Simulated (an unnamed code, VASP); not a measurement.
# Two plane-wave programs on MgSe

INCAR

```
SYSTEM = MgSe
PREC = Accurate ; ENCUT = 520
EDIFF = 1E-8 ; ISMEAR = -1
SIGMA = 0.01 ; LREAL = .FALSE.
LASPH = .TRUE. ; NELM = 120
ALGO = Normal ; ISIF = 2
LWAVE = .FALSE. ; LCHARG = .FALSE.
GGA = PS ; LEFG = .TRUE.
NBANDS = 16 ; GGA_COMPAT = .FALSE.
```

KPOINTS

```
Automatic mesh
0
G
  7 7 4
  0 0 0
```

POSCAR

```
MgSe
1.0
    4.3481112297      0.0000000000      0.0000000000
   -2.1740556149      3.7655747834      0.0000000000
    0.0000000000      0.0000000000      6.8167178300
Mg Se
2 2
Direct
    0.6666666667      0.3333333333      0.4983122400
    0.3333333333      0.6666666667      0.9983122400
    0.6666666667      0.3333333333      0.8766877600
    0.3333333333      0.6666666667      0.3766877600
```

Input for the unnamed code:

```yaml
crystal:
  lattice:
    - [4.3481112297, 0.0, 0.0]
    - [-2.1740556149, 3.7655747834, 0.0]
    - [0.0, 0.0, 6.81671783]
  atoms:
    - { symbol: Mg, position: [0.6666666667, 0.3333333333, 0.49831224] }
    - { symbol: Mg, position: [0.3333333333, 0.6666666667, 0.99831224] }
    - { symbol: Se, position: [0.6666666667, 0.3333333333, 0.87668776] }
    - { symbol: Se, position: [0.3333333333, 0.6666666667, 0.37668776] }
kpoints:
  mp_grid: { grid: [7, 7, 4] }
scf:
  occupations: { method: fermi_dirac, width: 0.01 }
hamiltonian:
  xc: pbesol
  pseudopotentials: { kind: paw }
output:
  forces: true
  stress: true
  eigenvalues: true
  efg: { contact_densities: true }
  write_density: true
  write_potential: true
  elf: true
  volumetric_format: npy
```

Change from the starting cell: equal xx and yy strain of +3 %, PAW files.

Alike in both runs: task electric field gradients; functional PBEsol; k mesh 7 × 7 × 4; occupations fermi-dirac, width 0.01 eV; no spin polarisation.

|  | VASP | unnamed code |
| --- | --- | --- |
| version | VASP 6.6.1 | unnamed code |
| potentials or method | VASP PAW PBE potentials, release 64 (Mg, Se) | PAW with the unnamed code's default frozen-core files, scalar-relativistic |
| plane-wave cutoff (eV) | 520 | 420 |
| valence electrons in the cell | 16 | 52 |

|  | VASP | unnamed code | unnamed code less VASP |
| --- | --- | --- | --- |
| gap on the k mesh at the Fermi level (eV) | 2.23 | 2.23 | 0.000 |
| pressure (GPa) | -2.7 | -2.6 | +0.03 |
| traceless stress, the component that is largest in VASP (GPa) | 1.35 | 1.33 | -0.013 |
| rms of the force components (eV/Å) | 0.099 | 0.099 | -0.0003 |
| size of Vzz on the site where it differs most (V/Å²) | 2.2 | 1.9 | -0.35 |

VASP's potentials were made for PBE, not for PBEsol. Atom by atom the forces differ by 0.000 eV/Å (rms over components). VASP's potentials hold 16 valence electrons a cell and the unnamed code's 52, so a difference there can come from the potentials and not from the codes.

Cost of the runs:

- unnamed code: 9.8 s of wall time on 1 thread of an Arm Neoverse V2, started by `dft run input.yaml --threads 1 --pin off --max-ram 6144MiB --backend cpu --events-out ev --progress --plain --runs-dir out`.

Each time is that of a single run on a host shared with other jobs, which can slow it. A run may also have computed things that aren't shown. The unnamed code was a development build.
